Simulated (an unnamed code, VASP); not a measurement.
Zn2S: VASP beside the unnamed code

```xyz
6
Lattice="-2.6699 2.6699 3.5925 2.6699 -2.6699 3.5925 2.6699 2.6699 -3.5925" Properties=species:S:1:pos:R:3 pbc="T T T"
Zn    0.8961    3.5660    0.0000
Zn    1.7738   -0.8961    3.5925
Zn    0.8961    1.7738    3.5925
Zn    1.7738    0.8961    0.0000
S     0.0000    0.0000    5.3887
S     0.0000    0.0000    1.7962
```

Change from the starting cell: species swapped into the Zr2Ir type (I4/mcm, No. 140).

Alike in both runs: functional PBE; k mesh 4 × 4 × 4; occupations gaussian, width 0.2 eV; no spin polarisation.

The unnamed code relaxed the structure, and its values are those at the end. VASP's run is a single point on that final structure, the one shown.

|  | VASP | unnamed code |
| --- | --- | --- |
| version | VASP 6.6.1 | unnamed code |
| potentials or method | VASP PAW PBE potentials, release 64 (Zn, S) | scalar-relativistic, plane waves, PAW |
| plane-wave cutoff (eV) | 500 | 420 |
| valence electrons in the cell | 60 | 60 |

|  | VASP | unnamed code | unnamed code less VASP |
| --- | --- | --- | --- |
| gap on the k mesh at the Fermi level (eV) | none | none | - |
| pressure (GPa) | 0.5 | 0.3 | -0.23 |

A gap of «none» marks a metal or a gap that the smearing closes.

The k mesh is coarse, so the values compare programs but aren't converged.

How long it took:

- unnamed code: 56 s of wall time on 1 thread of an Arm Neoverse V2, started by `dft run input.yaml --threads 1 --pin off --max-ram 2560MiB --backend cpu --events-out ev --progress --plain --runs-dir out`.

Each time is that of a single run on a host shared with other jobs, which can slow it. The unnamed code's time covers its whole relaxation, of 11 steps. The unnamed code was a development build. These times show the scale of the cost.
